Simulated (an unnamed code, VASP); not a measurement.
## Two plane-wave programs on ZnCd2O3

INCAR

```
  PREC = Accurate
  ENCUT = 700
  EDIFF = 1E-6
  ISMEAR = 0
  SIGMA = 0.1
  LREAL = F
  LASPH = T
  NELM = 200
  ALGO = Normal
  ISIF = 2
  LWAVE = F
  LCHARG = F
  ISPIN = 2
  MAGMOM = 0 0 0 1 1 1
  LORBIT = 11
  GGA = PE
  NBANDS = 48
  GGA_COMPAT = F
```

File KPOINTS:

```
Automatic mesh
0
Gamma
  6 6 2
```

The input POSCAR:

```
ZnCd2O3
1.0
    3.4834302000      0.0000000000      0.0000000000
   -1.7417151000      3.0167391000      0.0000000000
    0.0000000000      0.0000000000      8.7221184000
Zn Cd O
1 2 3
Direct
    0.0000000000      0.0000000000      0.3345850000
    0.3333333000      0.6666667000      0.0142190000
    0.6666667000      0.3333333000      0.6600750000
    0.6666667000      0.3333333000      0.9123020000
    0.0000000000      0.0000000000      0.5596900000
    0.3333333000      0.6666667000      0.2691290000
```

Input for the unnamed code:

```yaml
crystal:
  lattice:
    - [3.4834302, 0.0, 0.0]
    - [-1.7417151, 3.0167391, 0.0]
    - [0.0, 0.0, 8.7221184]
  atoms:
    - { symbol: Zn, position: [0.0, 0.0, 0.334585] }
    - { symbol: Cd, position: [0.3333333, 0.6666667, 0.014219] }
    - { symbol: Cd, position: [0.6666667, 0.3333333, 0.660075] }
    - { symbol: O, position: [0.6666667, 0.3333333, 0.912302], spin: 1.0 }
    - { symbol: O, position: [0.0, 0.0, 0.55969], spin: 1.0 }
    - { symbol: O, position: [0.3333333, 0.6666667, 0.269129], spin: 1.0 }
basis:
  ecutwfc: 420
kpoints:
  mp_grid: { grid: [6, 6, 2] }
hamiltonian:
  xc: pbe
scf:
  occupations: { method: gaussian, width: 0.1 }
  lower_state_search: "off"
output:
  forces: true
  stress: true
  eigenvalues: true
  populations: true
magnetization:
  spin_polarized: true
```

Alike in both runs: task single point; functional PBE; k mesh 6 × 6 × 2; occupations gaussian, width 0.1 eV; collinear spin.

|  | VASP | unnamed code |
| --- | --- | --- |
| version | VASP 6.6.1 | unnamed code |
| potentials or method | VASP PAW PBE potentials, release 64 (Zn, Cd_sv_GW, O) | scalar-relativistic, plane waves, PAW |
| plane-wave cutoff (eV) | 700 | 420 |
| valence electrons in the cell | 70 | 70 |

The unnamed code gave:

```
gap on the k mesh at the Fermi level (eV)                     : none
pressure (GPa)                                                : 0.0
traceless stress, the component that is largest in VASP (GPa) : 0.01
rms of the force components (eV/Å)                            : 0.004
net moment per atom (μB)                                      : 0.00
```

Task: What did VASP give for the same quantities?

Result: gap on the k mesh at the Fermi level (eV): none; pressure (GPa): 0.2; traceless stress, the component that is largest in VASP (GPa): 0.10; rms of the force components (eV/Å): 0.019; net moment per atom (μB): 0.00.

Atom by atom the forces differ by 0.018 eV/Å (rms over components). A gap of «none» marks a metal or a gap that the smearing closes. With one functional, cell and mesh, what is left measures potentials, basis and numerics. The unnamed code's warnings: seeded moment not kept.

The k mesh is coarse, so the values compare programs but aren't converged.

Run times:

|  | unnamed code | VASP |
| --- | --- | --- |
| wall time | 2.6 s | not given |
| run on | 4 threads | 1 core |
| processor | Intel Xeon 6975P-C (Granite Rapids) | AMD EPYC 7R13 (Zen 3) |
| launch command | `dft run input.yaml --threads 4 --pin off --max-ram 8192MiB --backend cpu --events-out ev --progress --plain --runs-dir out` | `mpirun -np 1 vasp_std > vasp.out` |

Each run was timed once on a shared host, so it is rough. A run may also have computed things that aren't shown. The unnamed code was a development build.
